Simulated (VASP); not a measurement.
Ta, 1 atom in the cell. Symmetry: Im-3m, No. 229, cubic system. The conventional cell has a = 3.253 Å, b = 3.253 Å, c = 3.253 Å, α = 90.00°, β = 90.00°, γ = 90.00°. Within 3.7 Å of Ta (site symmetry m-3m) lie 14 Ta at 2.82 to 3.25 Å. 

```yaml
Program: VASP 6.6.1
Task: single point
Functional: LDA
Potentials_or_basis: VASP PAW LDA potentials, release 64 (Ta_pv)
Cutoff: 500 eV
k_mesh: 18 × 18 × 18
Occupations: gaussian, width 0.1 eV
Spin: no spin polarisation
Dipole_correction: no
Further_INCAR_settings: ALGO = Normal; EDIFF = 1e-06; NBANDS = 12
```

Potentials or basis: VASP PAW LDA potentials, release 64 (Ta_pv).

Command:

```bash
$ cat potpaw_LDA.64/Ta_pv/POTCAR > POTCAR
$ mpirun -np 1 vasp_std > vasp.out
```

Hardware: 1 thread of Intel Xeon 8481C, with other jobs on the host.

Question: How long does it take, and how much memory?

Answer: Wall time 20 s on 1 thread of Intel Xeon 8481C, with other jobs on the host, peak memory 0.16 GiB. Counts: scf iterations 10, k points 195.
